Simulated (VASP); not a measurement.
Set up this calculation in VASP 6.6.1, as the native input.

* Task: single point
* Functional: r2SCAN
* Potentials or basis: VASP PAW PBE potentials, release 64 (N)
* Cutoff: 520 eV
* k mesh: 6 × 6 × 4
* Occupations: gaussian, width 0.05 eV
* Spin: collinear spin, ferromagnetic start
* Starting moments: [3.2, 3.2] μB
* Dipole correction: no
* Further INCAR settings: ALGO = Normal; EDIFF = 1e-06; NBANDS = 16

The system is N.

```
CELL_PARAMETERS angstrom
3.62900 0.00000 0.00000
-1.81450 3.14281 0.00000
0.00000 0.00000 5.41880
ATOMIC_POSITIONS crystal
N 0.33333 0.66667 0.25000
N 0.66667 0.33333 0.75000
```

This cell differs from its parent crystal: strain +0.000 along x and y, -0.080 along z.

These files were run (other wordings do the same):

POSCAR

```
N
1.0
    3.6290016496      0.0000000000      0.0000000000
   -1.8145008248      3.1428076190      0.0000000000
    0.0000000000      0.0000000000      5.4188000000
N
2
Direct
    0.3333333333      0.6666666667      0.2500000000
    0.6666666667      0.3333333333      0.7500000000
```

INCAR.step1

```
  ALGO = Normal
  EDIFF = 1E-4
  ENCUT = 520
  GGA = PE
  ISMEAR = 0
  ISPIN = 2
  LASPH = T
  LCHARG = F
  LREAL = F
  LWAVE = T
  MAGMOM = 3.2 3.2
  NBANDS = 16
  NELM = 150
  PREC = Accurate
  SIGMA = 0.05
```

INCAR.step2

```
  ALGO = Normal
  EDIFF = 1E-6
  ENCUT = 520
  ISIF = 2
  ISMEAR = 0
  ISPIN = 2
  ISTART = 1
  LASPH = T
  LCHARG = F
  LMIXTAU = T
  LORBIT = 11
  LREAL = F
  LWAVE = F
  MAGMOM = 3.2 3.2
  METAGGA = R2SCAN
  NBANDS = 16
  NELM = 150
  PREC = Accurate
  SIGMA = 0.05
```

KPOINTS

```
k-points
0
Gamma
  6 6 4
```

Potentials or basis: VASP PAW PBE potentials, release 64 (N).

The run is started by

```bash
$ cat potpaw_PBE.64/N/POTCAR > POTCAR
$ cp INCAR.step1 INCAR
$ mpirun -np 1 vasp_std > vasp.out
$ cp INCAR.step2 INCAR
$ mpirun -np 1 vasp_std > vasp.out
```

It gave:

```
Pressure                                              : 0.4 GPa
Band gap on the k mesh                                : 3.63 eV
Net moment                                            : 6.00 μB per cell
Site moments                                          : N +1.99 μB
Valence electrons inside the program's atomic spheres : N 3.30
```

Caveat: the cell differs from its parent crystal (strain +0.000 along x and y, -0.080 along z); the nearest neighbours stand farther apart than a usual bond; the PAW data sets were made with another functional, which shifts forces and pressure a little.

Run time: 80 s on 1 thread of Intel(R) Xeon(R) Platinum 8488C (Sapphire Rapids), on a shared host, peak memory 0.2 GiB.
